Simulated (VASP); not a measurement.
# GaAs (Pnma) in VASP: a series of runs

The runs below take GaAs through single point, with PBE.

Everything below comes from runs of VASP 6.6.1. Logs are shortened: lines on timing, memory, paths and dates and some standing lists are left out, and cuts for length are marked.

**1. The cell of the first run**

It takes space group Pnma (No. 62, orthorhombic). The conventional cell has a = 7.254 Å, b = 3.746 Å, c = 6.397 Å, α = 90.00°, β = 90.00°, γ = 90.00°. Ga (site symmetry m) has 5 As at 2.51 to 2.78 Å within 3.3 Å. Within 3.3 Å of As (site symmetry m) lie 5 Ga at 2.51 to 2.78 Å.

The cell was generated, and may not be a known phase.

**2. Single point, PBE**

INCAR reads:

```
ALGO = Normal
EDIFF = 1E-7
ENCUT = 520
GGA = PE
ISIF = 2
ISMEAR = 0
LASPH = True
LCHARG = False
LREAL = False
LWAVE = False
NBANDS = 46
NELM = 80
PREC = Accurate
SIGMA = 0.1
```

KPOINTS reads:

```
k-points
0
Gamma
  4 4 4
```

POSCAR reads:

```
GaAs
1.0
    7.2535894008      0.0000000000      0.0000000000
    0.0000000000      3.7461604166      0.0000000000
    0.0000000000      0.0000000000      6.3965358013
Ga As
4 4
Direct
    0.1664004917      0.7500000000      0.6539638837
    0.6664004917      0.7500000000      0.8460361163
    0.3335995083      0.2500000000      0.1539638837
    0.8335995083      0.2500000000      0.3460361163
    0.1072798354      0.7500000000      0.2671625512
    0.6072798354      0.7500000000      0.2328374488
    0.3927201646      0.2500000000      0.7671625512
    0.8927201646      0.2500000000      0.7328374488
```

Potentials or basis: VASP PAW PBE potentials, release 64 (Ga_d, As).

Command:

```bash
cat potpaw_PBE.64/Ga_d/POTCAR potpaw_PBE.64/As/POTCAR > POTCAR
mpirun -np 1 vasp_std > vasp.out
```

OUTCAR:

```text
EDIFF = 1E-7
   ENCUT = 520
   GGA = PE
   ISIF = 2
   ISMEAR = 0
   LASPH = True
   LREAL = False
   NELM = 80
   PREC = Accurate

 ion  position               nearest neighbor table
   1  0.166  0.750  0.654-   5 2.51   7 2.59   7 2.59   8 2.78   8 2.78
   2  0.666  0.750  0.846-   6 2.51   8 2.59   8 2.59   7 2.78   7 2.78
   3  0.334  0.250  0.154-   7 2.51   5 2.59   5 2.59   6 2.78   6 2.78
   4  0.834  0.250  0.346-   8 2.51   6 2.59   6 2.59   5 2.78   5 2.78
   5  0.107  0.750  0.267-   1 2.51   3 2.59   3 2.59   4 2.78   4 2.78
   6  0.607  0.750  0.233-   2 2.51   4 2.59   4 2.59   3 2.78   3 2.78
   7  0.393  0.250  0.767-   3 2.51   1 2.59   1 2.59   2 2.78   2 2.78
   8  0.893  0.250  0.733-   4 2.51   2 2.59   2 2.59   1 2.78   1 2.78

  LATTYP: Found a simple orthorhombic cell.
 ALAT       =     3.7461604166
 B/A-ratio  =     1.7074911616
 C/A-ratio  =     1.9362730354

  Lattice vectors:

 A1 = (   0.0000000000,   3.7461604166,   0.0000000000)
 A2 = (   0.0000000000,   0.0000000000,   6.3965358013)
 A3 = (   7.2535894008,   0.0000000000,   0.0000000000)

Analysis of symmetry for initial positions (statically):
=====================================================================
 Subroutine PRICEL returns:
 Original cell was already a primitive cell.

 Routine SETGRP: Setting up the symmetry group for a
 simple orthorhombic supercell.

 Subroutine GETGRP returns: Found  8 space group operations
 (whereof  2 operations were pure point group operations)
 out of a pool of  8 trial point group operations.

The static configuration has the point symmetry S_2 .
 The point group associated with its full space group is D_2h.

Analysis of symmetry for dynamics (positions and initial velocities):
=====================================================================
 Subroutine PRICEL returns:
 Original cell was already a primitive cell.

 Routine SETGRP: Setting up the symmetry group for a
 simple orthorhombic supercell.

 Subroutine GETGRP returns: Found  8 space group operations
 (whereof  2 operations were pure point group operations)
 out of a pool of  8 trial point group operations.

The dynamic configuration has the point symmetry S_2 .
 The point group associated with its full space group is D_2h.

 Subroutine INISYM returns: Found  8 space group operations
 (whereof  2 operations are pure point group operations),
 and found     1 'primitive' translations

----------------------------------------------------------------------------------------

                                     Primitive cell

  volume of cell :     173.8138

  direct lattice vectors                    reciprocal lattice vectors
     7.253589401  0.000000000  0.000000000     0.137862780  0.000000000  0.000000000
     0.000000000  3.746160417  0.000000000     0.000000000  0.266939984  0.000000000
     0.000000000  0.000000000  6.396535801     0.000000000  0.000000000  0.156334621

  length of vectors
     7.253589401  3.746160417  6.396535801     0.137862780  0.266939984  0.156334621

  position of ions in fractional coordinates (direct lattice)
     0.166400492  0.750000000  0.653963884
     0.666400492  0.750000000  0.846036116
     0.333599508  0.250000000  0.153963884
     0.833599508  0.250000000  0.346036116
     0.107279835  0.750000000  0.267162551
     0.607279835  0.750000000  0.232837449
     0.392720165  0.250000000  0.767162551
     0.892720165  0.250000000  0.732837449

  ion indices of the primitive-cell ions
   primitive index   ion index
                 1           1
                 2           2
                 3           3
                 4           4
                 5           5
                 6           6
                 7           7
                 8           8

----------------------------------------------------------------------------------------

 KPOINTS: k-points

Automatic generation of k-mesh.
 Grid dimensions read from file:
 generate k-points for:    4    4    4

 Generating k-lattice:

  Cartesian coordinates                     Fractional coordinates (reciprocal lattice)
     0.034465695  0.000000000  0.000000000     0.250000000  0.000000000  0.000000000
     0.000000000  0.066734996  0.000000000     0.000000000  0.250000000  0.000000000
     0.000000000  0.000000000  0.039083655     0.000000000  0.000000000  0.250000000

  Length of vectors
     0.034465695  0.066734996  0.039083655

  Shift w.r.t. Gamma in fractional coordinates (k-lattice)
     0.000000000  0.000000000  0.000000000

 Subroutine IBZKPT returns following result:
 ===========================================

 Found     27 irreducible k-points:

 Following reciprocal coordinates:
            Coordinates               Weight
  0.000000  0.000000  0.000000      1.000000
  0.250000  0.000000  0.000000      2.000000
  0.500000  0.000000  0.000000      1.000000
  0.000000  0.250000  0.000000      2.000000
  0.250000  0.250000  0.000000      4.000000
  0.500000  0.250000  0.000000      2.000000
[... 16 lines left out ...]
  0.250000  0.250000  0.500000      4.000000
  0.500000  0.250000  0.500000      2.000000
 [... further k-points ...]
   k-points           NKPTS =     27   k-points in BZ     NKDIM =     27   number of bands    NBANDS=     46
   number of dos      NEDOS =    301   number of ions     NIONS =      8
   total plane-waves  NPLWV =  72576
   dimension x,y,z NGX =    54 NGY =   28 NGZ =   48
   dimension x,y,z NGXF=   108 NGYF=   56 NGZF=   96
   ions per type =               4   4
   NGX,Y,Z   is equivalent  to a cutoff of  12.38, 12.43, 12.48 a.u.
   NGXF,Y,Z  is equivalent  to a cutoff of  24.75, 24.85, 24.95 a.u.
 SYSTEM =  unknown system
   PREC   = accura    normal or accurate (medium, high low for compatibility)
   ISTART =      0    job   : 0-new  1-cont  2-samecut
   ICHARG =      2    charge: 1-file 2-atom 10-const
   ISPIN  =      1    spin polarized calculation?
   LNONCOLLINEAR =      F non collinear calculations
   LSORBIT =      F    spin-orbit coupling
   LASPH  =      T    aspherical Exc in radial PAW
   ENCUT  =  520.0 eV  38.22 Ry    6.18 a.u.  13.49  6.97 11.89*2*pi/ulx,y,z
   NELM   =     80;   NELMIN=  2; NELMDL= -5     # of ELM steps
   EDIFF  = 0.1E-06   stopping-criterion for ELM
   LREAL  =      F    real-space projection
   EDIFFG = 0.1E-05   stopping-criterion for IOM
   NSW    =      0    number of steps for IOM
   IBRION =     -1    ionic relax: 0-MD 1-quasi-New 2-CG
   NFREE  =      0    steps in history (QN), initial steepest desc. (CG)
   ISIF   =      2    stress and relaxation
   ISYM   =      2    0-nonsym 1-usesym 2-fastsym
   POTIM  = 0.5000    time-step for ionic-motion
   TEBEG  =    0.0;   TEEND  =   0.0 temperature during run
   PSTRESS=    0.0 pullay stress
   NELECT =      72.0000    total number of electrons
   NUPDOWN=      -1.0000    fix difference up-down
   EMIN   =  10.00;   EMAX   =-10.00  energy-range for DOS
   EFERMI =   0.00;   METHOD = LEGACY
   ISMEAR =     0;   SIGMA  =   0.10  broadening in eV -4-tet -1-fermi 0-gaus
   EFERMI_NEDOS =   21; number of points for ismear=-14 and -15
   IALGO  =     38    algorithm
   IMIX   =      4    mixing-type and parameters
     AMIX     =   0.40;   BMIX     =  1.00
     AMIX_MAG =   1.60;   BMIX_MAG =  1.00
  volume/ion in A,a.u.               =      21.73       146.62
  Fermi-wavevector in a.u.,A,eV,Ry     =   1.220368  2.306162 20.263142  1.489299
  Thomas-Fermi vector in A             =   2.355588
   LORBIT       =      0    0 simple, 1 ext, 2 COOP (PROOUT), +10 PAW based schemes
   GGA     = PE    functional components
   LHFCALC =     F    Hartree Fock is set to
   AEXX    =    0.0000 exact exchange contribution
   IVDW    =     0    specifies the selected vdW correction
   LEPSILON=     F    determine dielectric tensor
   LRPA    =     F    only Hartree local field effects (RPA)
 non-spin polarized calculation
 Gauss-broadening in eV      SIGMA  =   0.10
  energy-cutoff  :      520.00
  volume of cell :      173.81
 maximum number of plane-waves:      4712
 NGX is ok and might be reduce to    54

 number of electron      72.0000027 magnetization

 Free energy of the ion-electron system (eV)
  ---------------------------------------------------
  ext. energy  EPLUGINS =         0.00000000
  ---------------------------------------------------
  free energy    TOTEN  =       -30.34635181 eV

  energy without entropy =      -30.33199243  energy(sigma->0) =      -30.33917212

 E-fermi :   4.4618     XC(G=0):  -9.9901

 val. band max:        4.4045449799   @ k =   0.2500   0.0000   0.5000
 cond. band min:       4.4923243210   @ k =   0.5000   0.0000   0.0000
 fundamental gap:      0.0877793411
 Fermi energy:         4.4617832495

 k-point     1 :       0.0000    0.0000    0.0000
  band No.  band energies     occupation
      1     -10.6177      2.00000
      2     -10.5599      2.00000
      3     -10.5517      2.00000
      4     -10.5455      2.00000
      5     -10.5273      2.00000
      6     -10.5241      2.00000
[... 38 lines left out ...]
     45       9.0580      0.00000
     46       9.2029      0.00000

 k-point     2 :       0.2500    0.0000    0.0000
  band No.  band energies     occupation
      1     -10.6134      2.00000
      2     -10.5798      2.00000
      3     -10.5416      2.00000
      4     -10.5346      2.00000
      5     -10.5270      2.00000
      6     -10.5238      2.00000
[... 38 lines left out ...]
     45       9.3467      0.00000
     46       9.3865      0.00000

 k-point     3 :       0.5000    0.0000    0.0000
  band No.  band energies     occupation
      1     -10.6002      2.00000
      2     -10.6002      2.00000
      3     -10.5318      2.00000
      4     -10.5318      2.00000
      5     -10.5259      2.00000
      6     -10.5259      2.00000
[... 1018 lines left out ...]
     45       9.0292      0.00000
     46       9.0292      0.00000

 k-point    24 :       0.5000    0.2500    0.5000
  band No.  band energies     occupation
      1     -10.6006      2.00000
      2     -10.6006      2.00000
      3     -10.5661      2.00000
      4     -10.5661      2.00000
      5     -10.5333      2.00000
      6     -10.5333      2.00000
[... 38 lines left out ...]
     45       9.2796      0.00000
     46       9.2810      0.00000

 [... further k-points ...]

------------------------ aborting loop because EDIFF is reached ----------------------------------------

  FORCE on cell =-STRESS in cart. coord.  units (eV):
  Direction    XX          YY          ZZ          XY          YZ          ZX
  --------------------------------------------------------------------------------------
  -------------------------------------------------------------------------------------
  Total       -0.0995761      0.1131840      0.2488991      0.0000000      0.0000000      0.0000000
  in kB       -0.9178711      1.0433053      2.2942976      0.0000000      0.0000000      0.0000000
  external PRESSURE =       0.8065773 kB  Pullay stress =       0.0000000 kB

 VOLUME and BASIS-vectors are now :
 -----------------------------------------------------------------------------
  energy-cutoff  :      520.00
  volume of cell :      173.81
      direct lattice vectors                 reciprocal lattice vectors
     7.253589401  0.000000000  0.000000000     0.137862780  0.000000000  0.000000000
     0.000000000  3.746160417  0.000000000     0.000000000  0.266939984  0.000000000
     0.000000000  0.000000000  6.396535801     0.000000000  0.000000000  0.156334621

 POSITION                                       TOTAL-FORCE (eV/Angst)
 -----------------------------------------------------------------------------------
      1.20700      2.80962      4.18310        -0.042282     -0.000000      0.004469
      4.83380      2.80962      5.41170        -0.042282      0.000000     -0.004469
      2.41979      0.93654      0.98484         0.042282     -0.000000      0.004469
      6.04659      0.93654      2.21343         0.042282      0.000000     -0.004469
      0.77816      2.80962      1.70891        -0.012720      0.000000     -0.005973
      4.40496      2.80962      1.48935        -0.012720      0.000000      0.005973
      2.84863      0.93654      4.90718         0.012720      0.000000     -0.005973
      6.47543      0.93654      4.68762         0.012720      0.000000      0.005973
 -----------------------------------------------------------------------------------
    total drift:                                0.000000      0.000000      0.000000

  FREE ENERGIE OF THE ION-ELECTRON SYSTEM (eV)
  ---------------------------------------------------
  free  energy   TOTEN  =       -30.3463518058 eV

  energy  without entropy=      -30.3319924341  energy(sigma->0) =      -30.33917212
```

It took 6.9 min on 1 thread of Intel Xeon 8259CL, shared host; peak memory 0.36 GiB.

What came out:

```
Free energy            : -30.3464 eV
Pressure               : 0.1 GPa
Largest force          : 0.043 eV/Å
Band gap on the k mesh : zero (bands 36 and 37 overlap by 1.00 eV)
```

Forces on the atoms (eV/Å):
```
Ga  -0.042  0.000  0.004
Ga  -0.042  0.000 -0.004
Ga   0.042  0.000  0.004
Ga   0.042  0.000 -0.004
As  -0.013  0.000 -0.006
As  -0.013  0.000  0.006
As   0.013  0.000 -0.006
As   0.013  0.000  0.006
```

Stress tensor (GPa, compression positive):
```
-0.09  0.00  0.00
 0.00  0.10  0.00
 0.00  0.00  0.23
```

Caveat: the k points lie up to 0.42 Å⁻¹ apart, too coarse for converged energies and pressures of a metal.

**3. Single point, PBE**

This run uses another cell than the first one, of 22.59 Å³/atom.

INCAR reads:

```
  ALGO = Normal
  EDIFF = 1E-7
  ENCUT = 520
  GGA = PE
  ISIF = 2
  ISMEAR = 0
  LASPH = True
  LCHARG = False
  LREAL = False
  LWAVE = False
  NBANDS = 46
  NELM = 60
  PREC = Accurate
  SIGMA = 0.1
```

KPOINTS is that of step 2.

POSCAR reads:

```
GaAs
1.0
    7.3517864200      0.0000000000      0.0000000000
    0.0000000000      4.0206119500      0.0000000000
    0.0000000000      0.0000000000      6.1136152700
Ga As
4 4
Direct
    0.1898886000      0.7500000000      0.6200893700
    0.6898886000      0.7500000000      0.8799106300
    0.3101114000      0.2500000000      0.1200893700
    0.8101114000      0.2500000000      0.3799106300
    0.0408317700      0.7500000000      0.2289345300
    0.5408317700      0.7500000000      0.2710654700
    0.4591682300      0.2500000000      0.7289345300
    0.9591682300      0.2500000000      0.7710654700
```

Potentials or basis: VASP PAW PBE potentials, release 64 (Ga_d, As).

Command:

```bash
cat potpaw_PBE.64/Ga_d/POTCAR potpaw_PBE.64/As/POTCAR > POTCAR
mpirun -np 1 vasp_std > vasp.out
```

Wall time 7 min (1 thread of Intel Xeon 8259CL, shared host); peak memory 0.37 GiB.

The run converged. Its results:

```
Free energy            : -29.3296 eV
Pressure               : -5.2 GPa
Largest force          : 0.594 eV/Å
Band gap on the k mesh : zero (bands 36 and 37 overlap by 1.15 eV)
```

Forces on the atoms (eV/Å):
```
Ga   0.159  0.000  0.012
Ga   0.159  0.000 -0.012
Ga  -0.159  0.000  0.012
Ga  -0.159  0.000 -0.012
As   0.592  0.000 -0.051
As   0.592  0.000  0.051
As  -0.592  0.000 -0.051
As  -0.592  0.000  0.051
```

Stress tensor (GPa, compression positive):
```
-6.31  0.00  0.00
 0.00 -6.91  0.00
 0.00  0.00 -2.45
```

Levels at points of the mesh, in eV from the Fermi level:
| k point | band 32 | band 33 | band 34 | band 35 | band 36 | band 37 | band 38 | band 39 | band 40 | band 41 |
| --- | --- | --- | --- | --- | --- | --- | --- | --- | --- | --- |
| (0.00, 0.00, 0.00) | -0.88 | -0.44 | -0.14 | 0.19 | 0.47 | 0.58 | 0.94 | 2.01 | 2.02 | 2.62 |
| (0.50, 0.00, 0.00) | -1.57 | -0.71 | -0.71 | 0.34 | 0.34 | 0.82 | 0.82 | 1.68 | 1.68 | 3.42 |
| (0.00, 0.50, 0.00) | -2.82 | -1.85 | -1.85 | -1.28 | -1.28 | 0.67 | 0.67 | 1.05 | 1.05 | 3.03 |
| (0.50, 0.50, 0.00) | -2.86 | -2.15 | -2.15 | -2.15 | -2.15 | 0.89 | 0.89 | 0.89 | 0.89 | 3.40 |
| (0.00, 0.00, 0.50) | -1.23 | -0.69 | -0.69 | -0.28 | -0.28 | 0.19 | 0.19 | 2.00 | 2.00 | 3.16 |
| (0.50, 0.00, 0.50) | -1.68 | -0.87 | -0.87 | -0.74 | -0.74 | 1.18 | 1.18 | 1.33 | 1.33 | 3.58 |
| (0.00, 0.50, 0.50) | -3.48 | -0.79 | -0.79 | 0.60 | 0.60 | 0.79 | 0.79 | 2.05 | 2.05 | 2.96 |
| (0.50, 0.50, 0.50) | -2.30 | -0.95 | -0.95 | -0.95 | -0.95 | 0.08 | 0.08 | 0.08 | 0.08 | 3.54 |

Caveat: the k points lie up to 0.39 Å⁻¹ apart, too coarse for converged energies and pressures of a metal.

The gap in the log of VASP goes by the Fermi energy; the results here count the filled bands.